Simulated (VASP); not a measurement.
# PaSi (Fm-3m) in VASP: notebook

Runs on PaSi. Level: PBEsol. Tasks: single point.

Program: VASP 6.6.1. These are calculated values, not measurements. Logs are shortened: lines on timing, memory, paths and dates and some standing lists are left out, and cuts for length are marked.

**1. The cell of the first run**

It takes space group Fm-3m (No. 225, cubic). Conventional cell: a = 5.650 Å, b = 5.650 Å, c = 5.650 Å, α = 90.00°, β = 90.00°, γ = 90.00°. Within 3.7 Å of Pa (site symmetry m-3m) lie 6 Si at 2.82 Å. Within 3.7 Å of Si (site symmetry m-3m) lie 6 Pa at 2.82 Å.

**2. Single point, PBEsol, collinear spin**

Input file INCAR:

```
SYSTEM = PaSi
ALGO = Fast
EDIFF = 1E-6
ENCUT = 520
GGA = PS
ISIF = 2
ISMEAR = 0
ISPIN = 2
LASPH = .TRUE.
LCHARG = .TRUE.
LELF = .TRUE.
LMAXMIX = 6
LORBIT = 11
LREAL = .FALSE.
LVHAR = .TRUE.
LWAVE = .FALSE.
MAGMOM = 2 0
NBANDS = 20
NELM = 150
PREC = Accurate
SIGMA = 0.05
```

Input file KPOINTS:

```
k-points
0
G
  10 10 10
  0 0 0
```

Input file POSCAR:

```
PaSi
1.0
    0.0000000000      2.8247800492      2.8247800492
    2.8247800492      0.0000000000      2.8247800492
    2.8247800492      2.8247800492      0.0000000000
Pa Si
1 1
Direct
    0.5000000000      0.5000000000      0.5000000000
    0.0000000000      0.0000000000      0.0000000000
```

Potentials or basis: VASP PAW PBE potentials, release 64 (Pa, Si).

Launch:

```bash
$ cat potpaw_PBE.64/Pa/POTCAR potpaw_PBE.64/Si/POTCAR > POTCAR
$ mpirun -np 1 vasp_std > vasp.out
```

OUTCAR:

```text
SYSTEM = PaSi
   EDIFF = 1E-6
   ENCUT = 520
   GGA = PS
   ISIF = 2
   ISMEAR = 0
   ISPIN = 2
   LASPH = .TRUE.
   LORBIT = 11
   LREAL = .FALSE.
   NELM = 150
   PREC = Accurate

 ion  position               nearest neighbor table
   1  0.500  0.500  0.500-   2 2.82   2 2.82   2 2.82   2 2.82   2 2.82   2 2.82
   2  0.000  0.000  0.000-   1 2.82   1 2.82   1 2.82   1 2.82   1 2.82   1 2.82

  LATTYP: Found a face centered cubic cell.
 ALAT       =     5.6495600984

  Lattice vectors:

 A1 = (   0.0000000000,   2.8247800492,   2.8247800492)
 A2 = (   2.8247800492,   0.0000000000,   2.8247800492)
 A3 = (   2.8247800492,   2.8247800492,   0.0000000000)

Analysis of symmetry for initial positions (statically):
=====================================================================
 Subroutine PRICEL returns:
 Original cell was already a primitive cell.

 Routine SETGRP: Setting up the symmetry group for a
 face centered cubic supercell.

 Subroutine GETGRP returns: Found 48 space group operations
 (whereof 48 operations were pure point group operations)
 out of a pool of 48 trial point group operations.

The static configuration has the point symmetry O_h .

Analysis of symmetry for dynamics (positions and initial velocities):
=====================================================================
 Subroutine PRICEL returns:
 Original cell was already a primitive cell.

 Routine SETGRP: Setting up the symmetry group for a
 face centered cubic supercell.

 Subroutine GETGRP returns: Found 48 space group operations
 (whereof 48 operations were pure point group operations)
 out of a pool of 48 trial point group operations.

The dynamic configuration has the point symmetry O_h .

Analysis of structural, dynamic, and magnetic symmetry:
=====================================================================
 Subroutine PRICEL returns:
 Original cell was already a primitive cell.

 Routine SETGRP: Setting up the symmetry group for a
 face centered cubic supercell.

 Subroutine GETGRP returns: Found 48 space group operations
 (whereof 48 operations were pure point group operations)
 out of a pool of 48 trial point group operations.

The overall configuration has the point symmetry O_h .

 Subroutine INISYM returns: Found 48 space group operations
 (whereof 48 operations are pure point group operations),
 and found     1 'primitive' translations

----------------------------------------------------------------------------------------

                                     Primitive cell

  volume of cell :      45.0800

  direct lattice vectors                    reciprocal lattice vectors
     0.000000000  2.824780049  2.824780049    -0.177004932  0.177004932  0.177004932
     2.824780049  0.000000000  2.824780049     0.177004932 -0.177004932  0.177004932
     2.824780049  2.824780049  0.000000000     0.177004932  0.177004932 -0.177004932

  length of vectors
     3.994842256  3.994842256  3.994842256     0.306581535  0.306581535  0.306581535

  position of ions in fractional coordinates (direct lattice)
     0.500000000  0.500000000  0.500000000
     0.000000000  0.000000000  0.000000000

  ion indices of the primitive-cell ions
   primitive index   ion index
                 1           1
                 2           2

----------------------------------------------------------------------------------------

 KPOINTS: k-points

Automatic generation of k-mesh.
 Grid dimensions read from file:
 generate k-points for:   10   10   10

 Generating k-lattice:

  Cartesian coordinates                     Fractional coordinates (reciprocal lattice)
    -0.017700493  0.017700493  0.017700493     0.100000000  0.000000000  0.000000000
     0.017700493 -0.017700493  0.017700493     0.000000000  0.100000000  0.000000000
     0.017700493  0.017700493 -0.017700493     0.000000000  0.000000000  0.100000000

  Length of vectors
     0.030658154  0.030658154  0.030658154

  Shift w.r.t. Gamma in fractional coordinates (k-lattice)
     0.000000000  0.000000000  0.000000000

 Subroutine IBZKPT returns following result:
 ===========================================

 Found     47 irreducible k-points:

 Following reciprocal coordinates:
            Coordinates               Weight
  0.000000  0.000000  0.000000      1.000000
  0.100000  0.000000  0.000000      8.000000
  0.200000  0.000000  0.000000      8.000000
  0.300000  0.000000  0.000000      8.000000
  0.400000  0.000000  0.000000      8.000000
  0.500000  0.000000  0.000000      4.000000
[... 16 lines left out ...]
  0.300000  0.300000  0.000000      6.000000
  0.400000  0.300000  0.000000     24.000000
 [... further k-points ...]
   k-points           NKPTS =     47   k-points in BZ     NKDIM =     47   number of bands    NBANDS=     20
   number of dos      NEDOS =    301   number of ions     NIONS =      2
   total plane-waves  NPLWV =  27000
   dimension x,y,z NGX =    30 NGY =   30 NGZ =   30
   dimension x,y,z NGXF=    60 NGYF=   60 NGZF=   60
   ions per type =               1   1
   NGX,Y,Z   is equivalent  to a cutoff of  12.48, 12.48, 12.48 a.u.
   NGXF,Y,Z  is equivalent  to a cutoff of  24.97, 24.97, 24.97 a.u.
 SYSTEM =  PaSi
   PREC   = accura    normal or accurate (medium, high low for compatibility)
   ISTART =      0    job   : 0-new  1-cont  2-samecut
   ICHARG =      2    charge: 1-file 2-atom 10-const
   ISPIN  =      2    spin polarized calculation?
   LNONCOLLINEAR =      F non collinear calculations
   LSORBIT =      F    spin-orbit coupling
   LASPH  =      T    aspherical Exc in radial PAW
   ENCUT  =  520.0 eV  38.22 Ry    6.18 a.u.   7.43  7.43  7.43*2*pi/ulx,y,z
   NELM   =    150;   NELMIN=  2; NELMDL= -5     # of ELM steps
   EDIFF  = 0.1E-05   stopping-criterion for ELM
   LREAL  =      F    real-space projection
   EDIFFG = 0.1E-04   stopping-criterion for IOM
   NSW    =      0    number of steps for IOM
   IBRION =     -1    ionic relax: 0-MD 1-quasi-New 2-CG
   NFREE  =      0    steps in history (QN), initial steepest desc. (CG)
   ISIF   =      2    stress and relaxation
   ISYM   =      2    0-nonsym 1-usesym 2-fastsym
   POTIM  = 0.5000    time-step for ionic-motion
   TEBEG  =    0.0;   TEEND  =   0.0 temperature during run
   PSTRESS=    0.0 pullay stress
   NELECT =      17.0000    total number of electrons
   NUPDOWN=      -1.0000    fix difference up-down
   EMIN   =  10.00;   EMAX   =-10.00  energy-range for DOS
   EFERMI =   0.00;   METHOD = LEGACY
   ISMEAR =     0;   SIGMA  =   0.05  broadening in eV -4-tet -1-fermi 0-gaus
   EFERMI_NEDOS =   21; number of points for ismear=-14 and -15
   IALGO  =     68    algorithm
   IMIX   =      4    mixing-type and parameters
     AMIX     =   0.40;   BMIX     =  1.00
     AMIX_MAG =   1.60;   BMIX_MAG =  1.00
  volume/ion in A,a.u.               =      22.54       152.11
  Fermi-wavevector in a.u.,A,eV,Ry     =   1.182760  2.235092 19.033468  1.398920
  Thomas-Fermi vector in A             =   2.319007
   LORBIT       =     11    0 simple, 1 ext, 2 COOP (PROOUT), +10 PAW based schemes
   GGA     = PS    functional components
   LHFCALC =     F    Hartree Fock is set to
   AEXX    =    0.0000 exact exchange contribution
   IVDW    =     0    specifies the selected vdW correction
   LEPSILON=     F    determine dielectric tensor
   LRPA    =     F    only Hartree local field effects (RPA)
 spin polarized calculation
 RMM-DIIS sequential band-by-band and
 Gauss-broadening in eV      SIGMA  =   0.05
  energy-cutoff  :      520.00
  volume of cell :       45.08
 maximum number of plane-waves:      1243
 NGX is ok and might be reduce to    30
   NGX = 15   NGY = 15   NGZ = 15

 number of electron      16.9999999 magnetization      -0.0000892

 number of electron      16.9999999 magnetization       0.0000340

 Free energy of the ion-electron system (eV)
  ---------------------------------------------------
  ext. energy  EPLUGINS =         0.00000000
  ---------------------------------------------------
  free energy    TOTEN  =       -16.61598254 eV

  energy without entropy =      -16.61312634  energy(sigma->0) =      -16.61455444

 E-fermi :   9.3046     XC(G=0): -11.1895

 val. band max:        9.3038628810   @ k =  -0.2000   0.1000   0.0000
 cond. band min:       9.3330909911   @ k =   0.3000   0.0000   0.0000
 fundamental gap:      0.0292281101
 Fermi energy:         9.3045535785

 spin component 1

 k-point     1 :       0.0000    0.0000    0.0000
  band No.  band energies     occupation
      1     -32.6966      1.00000
      2      -8.7388      1.00000
      3      -8.7388      1.00000
      4      -8.7388      1.00000
      5       0.6216      1.00000
      6       8.6910      1.00000
[... 12 lines left out ...]
     19      14.3187      0.00000
     20      14.3187      0.00000

 k-point     2 :       0.1000    0.0000    0.0000
  band No.  band energies     occupation
      1     -32.6925      1.00000
      2      -8.8455      1.00000
      3      -8.7483      1.00000
      4      -8.7483      1.00000
      5       0.8726      1.00000
      6       8.3801      1.00000
[... 12 lines left out ...]
     19      14.8174      0.00000
     20      14.8176      0.00000
[... 465 lines left out ...]
      3      -8.9519      1.00000
      4      -8.9519      1.00000
      5       2.0886      1.00000
      6       6.9566      1.00000
[... 12 lines left out ...]
     19      15.6407      0.00000
     20      16.1434      0.00000

 k-point    24 :       0.4000    0.3000    0.0000
  band No.  band energies     occupation
      1     -32.6507      1.00000
      2      -9.4303      1.00000
      3      -9.0157      1.00000
      4      -8.9856      1.00000
      5       2.1780      1.00000
      6       7.2866      1.00000
[... 12 lines left out ...]
     19      15.8035      0.00000
     20      17.0023      0.00000

 [... further k-points ...]

 spin component 2

 k-point     1 :       0.0000    0.0000    0.0000
  band No.  band energies     occupation
      1     -32.6966      1.00000
      2      -8.7388      1.00000
      3      -8.7388      1.00000
      4      -8.7388      1.00000
      5       0.6217      1.00000
      6       8.6910      1.00000
[... 12 lines left out ...]
     19      14.3187      0.00000
     20      14.3188      0.00000

 k-point     2 :       0.1000    0.0000    0.0000
  band No.  band energies     occupation
      1     -32.6924      1.00000
      2      -8.8455      1.00000
      3      -8.7483      1.00000
      4      -8.7483      1.00000
      5       0.8726      1.00000
      6       8.3801      1.00000
[... 12 lines left out ...]
     19      14.8174      0.00000
     20      14.8175      0.00000
[... 465 lines left out ...]
      3      -8.9519      1.00000
      4      -8.9519      1.00000
      5       2.0886      1.00000
      6       6.9566      1.00000
[... 12 lines left out ...]
     19      15.6407      0.00000
     20      16.1435      0.00000

 k-point    24 :       0.4000    0.3000    0.0000
  band No.  band energies     occupation
      1     -32.6506      1.00000
      2      -9.4303      1.00000
      3      -9.0157      1.00000
      4      -8.9856      1.00000
      5       2.1780      1.00000
      6       7.2867      1.00000
[... 12 lines left out ...]
     19      15.8035      0.00000
     20      16.9981      0.00000

 [... further k-points ...]

------------------------ aborting loop because EDIFF is reached ----------------------------------------

  FORCE on cell =-STRESS in cart. coord.  units (eV):
  Direction    XX          YY          ZZ          XY          YZ          ZX
  --------------------------------------------------------------------------------------
  -------------------------------------------------------------------------------------
  Total        1.2677538      1.2677538      1.2677538      0.0000000      0.0000000      0.0000000
  in kB       45.0569305     45.0569305     45.0569305      0.0000000      0.0000000      0.0000000
  external PRESSURE =      45.0569305 kB  Pullay stress =       0.0000000 kB

 VOLUME and BASIS-vectors are now :
 -----------------------------------------------------------------------------
  energy-cutoff  :      520.00
  volume of cell :       45.08
      direct lattice vectors                 reciprocal lattice vectors
     0.000000000  2.824780049  2.824780049    -0.177004932  0.177004932  0.177004932
     2.824780049  0.000000000  2.824780049     0.177004932 -0.177004932  0.177004932
     2.824780049  2.824780049  0.000000000     0.177004932  0.177004932 -0.177004932

 POSITION                                       TOTAL-FORCE (eV/Angst)
 -----------------------------------------------------------------------------------
      2.82478      2.82478      2.82478        -0.000000     -0.000000     -0.000000
      0.00000      0.00000      0.00000         0.000000      0.000000      0.000000
 -----------------------------------------------------------------------------------
    total drift:                               -0.000000     -0.000000      0.000000

  FREE ENERGIE OF THE ION-ELECTRON SYSTEM (eV)
  ---------------------------------------------------
  free  energy   TOTEN  =       -16.6159825354 eV

  energy  without entropy=      -16.6131263360  energy(sigma->0) =      -16.61455444

 total charge

# of ion       s       p       d       f       tot
--------------------------------------------------
    1        2.175   5.963   1.428   1.088  10.653
    2        0.810   0.986   0.000   0.000   1.796
--------------------------------------------------
tot          2.985   6.949   1.428   1.088  12.449

 magnetization (x)

# of ion       s       p       d       f       tot
--------------------------------------------------
    1        0.000   0.000  -0.000   0.000   0.000
    2       -0.000  -0.000   0.000   0.000  -0.000
--------------------------------------------------
tot          0.000  -0.000  -0.000   0.000   0.000
```

Wall time 2.1 min (1 thread of Intel Xeon Platinum 8259CL at 2.50GHz (Skylake/Cascade Lake), shared host); peak memory 0.25 GiB.

What came out:

| Property | Result |
| --- | --- |
| Free energy | -16.6160 eV |
| Pressure | 4.5 GPa |
| Net moment | 0.00 μB per cell |
| Valence electrons inside the program's atomic spheres | Pa 10.65; Si 1.80 |

Levels at points of the mesh, in eV from the Fermi level:
Spin up:
```
           k point  band 5  band 6  band 7  band 8  band 9  band 10  band 11  band 12  band 13  band 14
(0.00, 0.00, 0.00)   -8.68   -0.61   -0.61   -0.61    0.40     0.50     0.50     0.50     1.50     1.50
(0.50, 0.00, 0.00)   -5.14   -4.31   -2.02   -2.02    0.41     0.62     0.62     1.16     1.16     1.46
(0.50, 0.50, 0.00)   -7.54   -1.83   -0.33   -0.33   -0.17     0.85     1.05     1.10     1.10     1.36
```
Spin down:
```csv
k point,band 6,band 7,band 8,band 9,band 10,band 11,band 12,band 13
"(0.00, 0.00, 0.00)",-0.61,-0.61,-0.61,0.40,0.50,0.50,0.50,1.50
"(0.50, 0.00, 0.00)",-4.31,-2.02,-2.02,0.41,0.62,0.62,1.16,1.16
"(0.50, 0.50, 0.00)",-1.83,-0.33,-0.33,-0.17,0.85,1.05,1.10,1.10
```

Caveat: the cell stands under pressure; the PAW data sets were made with another functional, which shifts forces and pressure a little; spin-orbit coupling is left out, which moves the levels of the heavy elements.

[end of part 1 of 2]
